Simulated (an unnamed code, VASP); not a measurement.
NaRu in VASP and in the unnamed code

The input INCAR:

```
SYSTEM = NaRu
PREC     = Accurate       ! precision mode
ENCUT    = 520            ! plane-wave cutoff, eV
EDIFF    = 1E-6           ! SCF threshold, eV
ISMEAR   = 0              ! smearing method
SIGMA    = 0.1            ! smearing width, eV
LREAL    = .False.        ! projectors in reciprocal space
LASPH    = .True.         ! aspherical terms in the spheres
NELM     = 80             ! most SCF steps
ALGO     = Normal         ! electronic algorithm
ISIF     = 2              ! what is computed and relaxed
LWAVE    = .False.        ! write WAVECAR
LCHARG   = .False.        ! write CHGCAR
GGA      = PE             ! functional
NBANDS   = 18             ! bands
```

KPOINTS

```
regular mesh
0
Gamma
  6 4 6
  0 0 0
```

POSCAR

```
NaRu
1.0
    2.8068208600      0.0000000000      0.0000000000
    0.0000000000      4.5089000900      0.0000000000
   -1.1001876200      0.0000000000      2.6400539000
Na Ru
1 1
Direct
    0.0000000000      0.0642920900      0.0000000000
    0.5000000000      0.4357079100      0.5000000000
```

Input for the unnamed code:

```yaml
crystal:
  lattice:
    - [2.80682086, 0.0, 0.0]
    - [0.0, 4.50890009, 0.0]
    - [-1.10018762, 0.0, 2.6400539]
  atoms:
    - { symbol: Na, position: [0.0, 0.06429209, 0.0] }
    - { symbol: Ru, position: [0.5, 0.43570791, 0.5] }
basis:
  ecutwfc: 420
kpoints:
  mp_grid: { grid: [6, 4, 6] }
hamiltonian:
  xc: pbe
scf:
  occupations: { method: gaussian, width: 0.1 }
  lower_state_search: "off"
output:
  forces: true
  stress: true
  eigenvalues: true
```

Alike in both runs: task single point; functional PBE; k mesh 6 × 4 × 6; occupations gaussian, width 0.1 eV; no spin polarisation.

```csv
,VASP,unnamed code
version,VASP 6.6.1,unnamed code
potentials or method,"VASP PAW PBE potentials, release 64 (Na_pv, Ru_pv), cutoff 520 eV","scalar-relativistic, plane waves, PAW"
valence electrons in the cell,21,25
```

|  | VASP | unnamed code | unnamed code less VASP |
| --- | --- | --- | --- |
| gap on the k mesh at the Fermi level (eV) | none | none | - |
| pressure (GPa) | 13.6 | 13.1 | -0.43 |
| traceless stress, the component that is largest in VASP (GPa) | 22.62 | 22.49 | -0.124 |
| rms of the force components (eV/Å) | 2.946 | 2.900 | -0.0457 |

Atom by atom the forces differ by 0.046 eV/Å (rms over components). A gap of «none» marks a metal or a gap that the smearing closes. VASP's potentials hold 21 valence electrons a cell and the unnamed code's 25, so a difference there can come from the potentials and not from the codes.

The k mesh is coarse, so the values compare programs but aren't converged.

Run times:

- unnamed code: 2.5 s of wall time on 1 thread of an Arm Neoverse V2, started by `dft run input.yaml --threads 1 --pin off --max-ram 2560MiB --backend cpu --events-out ev --progress --plain --runs-dir out`.

Each run was timed once on a host shared with other jobs, which can slow it. A time includes anything else that the run computed. The unnamed code was a development build. These times show the scale of the cost.
